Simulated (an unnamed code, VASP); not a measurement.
## CdSe in VASP and in the unnamed code

```
Cd Se
1.0
     4.29850    0.00000    0.00000
    -2.14925    3.72261    0.00000
     0.00000    0.00000    7.19058
Cd Se
2 2
Direct
  0.66667 0.33333 0.00000
  0.33333 0.66667 0.50000
  0.66667 0.33333 0.37500
  0.33333 0.66667 0.87500
```

Change from the starting cell: strain +0.000 along x and y, +0.025 along z, atoms carried along.

Alike in both runs: task single point; functional r2SCAN; k mesh 6 × 6 × 4; occupations gaussian, width 0.05 eV; no spin polarisation.

|  | VASP | unnamed code |
| --- | --- | --- |
| version | VASP 6.6.1 | unnamed code |
| potentials or method | VASP PAW PBE potentials, release 64 (Cd, Se) | scalar-relativistic, plane waves, PAW |
| plane-wave cutoff (eV) | 520 | 500 |
| valence electrons in the cell | 36 | 72 |

The unnamed code gave:

- gap on the k mesh at the Fermi level (eV): 1.07
- least direct gap on the mesh (eV): 1.07
- pressure (GPa): 0.2
- traceless stress, the component that is largest in VASP (GPa): -1.34
- rms of the force components (eV/Å): 0.079

Estimate VASP's values.

gap on the k mesh at the Fermi level (eV): 1.06; least direct gap on the mesh (eV): 1.06; pressure (GPa): 0.5; traceless stress, the component that is largest in VASP (GPa): -1.37; rms of the force components (eV/Å): 0.082.

VASP's potentials were made for PBE, not for r2SCAN. Atom by atom the forces differ by 0.003 eV/Å (rms over components). With one functional, cell and mesh, what is left measures potentials, basis and numerics. VASP's potentials hold 36 valence electrons a cell and the unnamed code's 72, so a difference there can come from the potentials and not from the codes.

Cost of the runs:

|  | VASP | unnamed code |
| --- | --- | --- |
| wall time | not given | 17 s |
| run on | 1 core | 1 thread |
| processor | Intel Xeon 8259CL | Arm Neoverse V2 |
| launch command | `mpirun -np 1 vasp_std > vasp.out` | `dft run input.yaml --threads 1 --pin off --max-ram 2560MiB --backend cpu --events-out ev --progress --plain --runs-dir out` |

Each time is that of a single run on a shared host, so it is rough. A time includes anything else that the run computed. The unnamed code was a development build.
